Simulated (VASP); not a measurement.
## Sn: single point with LDA

Crystal: Sn.

```
Sn
1.0
     0.00000    3.23791    3.23791
     3.23791    0.00000    3.23791
     3.23791    3.23791    0.00000
Sn
2
Direct
  0.00000 0.00000 0.00000
  0.25000 0.25000 0.25000
```

This isn't the form of Sn at room conditions, which is tetragonal (white tin).

```yaml
Program: VASP 6.6.1
Task: single point
Functional: LDA
Potentials_or_basis: VASP PAW LDA potentials, release 64 (Sn_d)
Cutoff: 500 eV
k_mesh: 6 × 6 × 6
Occupations: gaussian, width 0.05 eV
Spin: no spin polarisation
```

```
Pressure               : 0.0 GPa
Band gap on the k mesh : zero (bands 14 and 15 overlap by 0.18 eV)
```

Levels at points of the mesh, in eV from the Fermi level:
```
           k point  band 10  band 11  band 12  band 13  band 14  band 15  band 16  band 17  band 18  band 19
(0.00, 0.00, 0.00)   -21.14   -10.60    -0.66     0.18     0.18     0.18     2.24     2.24     2.24     4.95
(0.50, 0.00, 0.00)   -21.10    -8.97    -6.27    -1.04    -1.04     0.00     3.31     3.31     5.61     8.50
(0.50, 0.50, 0.00)   -21.07    -7.49    -7.49    -2.39    -2.39     0.84     0.84     7.78     7.78     9.32
```

Run time: 29 s on 1 thread of Intel Xeon 8481C (shared host), peak memory 0.17 GiB.

Caveat: spin-orbit coupling is left out, which moves the levels of the heavy elements.
